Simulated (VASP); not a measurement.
The system is Y2Ge3.

```
Y Ge
1.0
     4.39243    0.00000    0.00000
    -2.19621    3.80395    0.00000
     0.00000    0.00000    7.10729
Y Ge
2 3
Direct
  0.00000 0.00000 0.27007
  0.00000 0.00000 0.72993
  0.66667 0.33333 0.00000
  0.66667 0.33333 0.50000
  0.33333 0.66667 0.00000
```

- Program: VASP 6.6.1
- Task: relaxation of cell and atoms
- Functional: r2SCAN
- Dispersion: D4
- Potentials or basis: VASP PAW PBE potentials, release 64 (Y_sv, Ge_d)
- Cutoff: 550 eV
- k mesh: 7 × 7 × 4
- Occupations: fermi-dirac, width 0.05 eV
- Spin: no spin polarisation

At the start: pressure -1.2 GPa; volume 23.75 Å³/atom.

**Question.** Where does the relaxation end?

**Answer.** Over 7 steps the energy falls by 2.2 meV/atom and the volume is 23.33 Å³/atom (-1.8 %); space group P-6m2 (No. 187, to 0.1 Å) before and after.

Step by step:
```csv
step,energy change (eV),largest force (eV/Å),pressure (GPa),volume (Å³)
1,0.0000,0.1347,-1.19,118.75
2,-0.0096,0.0363,0.52,115.74
3,-0.0105,0.0597,0.11,116.43
4,-0.0111,0.0064,0.03,116.56
5,-0.0112,0.0161,0.00,116.61
6,-0.0112,0.0141,0.01,116.61
7,-0.0112,0.0083,-0.01,116.64
```

Final structure:
```yaml
crystal:
  lattice:
    - [4.35323, 0.00000, 0.00000]
    - [-2.17662, 3.77001, 0.00000]
    - [0.00000, 0.00000, 7.10730]
  atoms:
    - { symbol: Y, position: [0.00000, 0.00000, 0.26886] }
    - { symbol: Y, position: [0.00000, 0.00000, 0.73114] }
    - { symbol: Ge, position: [0.66667, 0.33333, 0.00000] }
    - { symbol: Ge, position: [0.66667, 0.33333, 0.50000] }
    - { symbol: Ge, position: [0.33333, 0.66667, 0.00000] }
```

Caveat: the PAW data sets were made with another functional, which shifts forces and pressure a little.

Timing: the r2SCAN+D4 cell relaxation behind this (5 atoms in its input) took 72 min (wall time) on one MPI rank of virtual AMD Turin. The command was `mpirun -np 1 vasp_std > vasp.out`. The host was shared, so the time is rough.
